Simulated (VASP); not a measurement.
NbTe:

```
CELL_PARAMETERS angstrom
4.26049 0.00000 0.00000
-2.13024 3.68969 0.00000
0.00000 0.00000 6.82302
ATOMIC_POSITIONS crystal
Nb 0.33333 0.66667 0.00000
Nb 0.66667 0.33333 0.50000
Te 0.33333 0.66667 0.38210
Te 0.66667 0.33333 0.88210
```

| Quantity | Value |
| --- | --- |
| Program | VASP 6.6.1 |
| Task | relaxation of cell and atoms |
| Functional | PBE |
| Potentials or basis | VASP PAW PBE potentials, release 64 (Nb_sv, Te) |
| Cutoff | 600 eV |
| k mesh | 6 × 6 × 4 |
| Occupations | gaussian, width 0.1 eV |
| Spin | no spin polarisation |

At the start: pressure 14.1 GPa; volume 26.81 Å³/atom.

Question: Where does the relaxation end?

Answer: Over 8 steps the energy falls by 165.9 meV/atom and the volume is 31.09 Å³/atom (+15.9 %); space group P6_3mc (No. 186, to 0.1 Å) before and after.

Step by step:
| step | energy change (eV) | largest force (eV/Å) | pressure (GPa) | volume (Å³) |
| --- | --- | --- | --- | --- |
| 1 | 0.0000 | 0.3268 | 14.13 | 107.26 |
| 2 | 0.0681 | 0.0973 | -8.12 | 148.28 |
| 3 | -0.6625 | 0.0203 | -0.32 | 124.79 |
| 4 | -0.6631 | 0.0151 | -0.03 | 124.29 |
| 5 | -0.6630 | 0.0113 | 0.18 | 123.93 |
| 6 | -0.6633 | 0.0618 | 0.10 | 124.02 |
| 7 | -0.6633 | 0.0436 | 0.11 | 124.00 |
| 8 | -0.6637 | 0.0362 | -0.08 | 124.35 |

Final structure:
```
Nb Te
1.0
     4.48580    0.00000    0.00000
    -2.24290    3.88482    0.00000
     0.00000    0.00000    7.13552
Nb Te
2 2
Cartesian
  0.0000 2.5899 0.0091
  2.2429 1.2949 3.5769
  0.0000 2.5899 2.7174
  2.2429 1.2949 6.2851
```

Caveat: the volume moved by over 15 % at a fixed basis, so the end points are rough.

Cost: the PBE cell relaxation behind this (4 atoms in its input) took 4.7 min on one MPI rank of AMD EPYC 9R45 (Zen 5). The command was `mpirun -np 1 vasp_std > vasp.out`. The host was shared with other jobs, which can slow a run.
